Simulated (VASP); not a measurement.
Al2Co:

```
Al Co
1.0
     0.00000    3.43272    3.43272
     3.43272    0.00000    3.43272
     3.43272    3.43272    0.00000
Al Co
4 2
Direct
  0.62500 0.62500 0.62500
  0.12500 0.62500 0.62500
  0.62500 0.62500 0.12500
  0.62500 0.12500 0.62500
  0.00000 0.00000 0.00000
  0.25000 0.25000 0.25000
```

* Program: VASP 6.6.1
* Task: relaxation of cell and atoms
* Functional: PBE
* Potentials or basis: VASP PAW PBE potentials, release 64 (Al, Co_sv)
* Cutoff: 690 eV
* k mesh: 4 × 4 × 4
* Occupations: gaussian, width 0.1 eV
* Spin: no spin polarisation

At the start: pressure 4.1 GPa; volume 13.48 Å³/atom.

Task: Where does the relaxation end?

Result: Over 3 steps the energy falls by 5.4 meV/atom and the volume is 13.92 Å³/atom (+3.3 %); space group Fd-3m (No. 227, to 0.1 Å) before and after.

The path:
| step | energy change (eV) | largest force (eV/Å) | pressure (GPa) | volume (Å³) |
| --- | --- | --- | --- | --- |
| 1 | 0.0000 | 0.0000 | 4.09 | 80.90 |
| 2 | -0.0234 | 0.0000 | -1.99 | 85.00 |
| 3 | -0.0326 | 0.0000 | 0.03 | 83.53 |

Final structure:
```
CELL_PARAMETERS angstrom
0.00000 3.46957 3.46957
3.46957 0.00000 3.46957
3.46957 3.46957 0.00000
ATOMIC_POSITIONS crystal
Al 0.62500 0.62500 0.62500
Al 0.12500 0.62500 0.62500
Al 0.62500 0.62500 0.12500
Al 0.62500 0.12500 0.62500
Co 0.00000 0.00000 0.00000
Co 0.25000 0.25000 0.25000
```

Caveat: the k points lie up to 0.39 Å⁻¹ apart in the final cell, too coarse for converged energies and pressures of a metal; the run has no spin polarisation.

The PBE cell relaxation behind this (6 atoms in its input) took 62 s on one MPI rank of AMD EPYC 9R45 (Zen 5). Command: `mpirun -np 1 vasp_std > vasp.out`. The host was shared with other jobs.
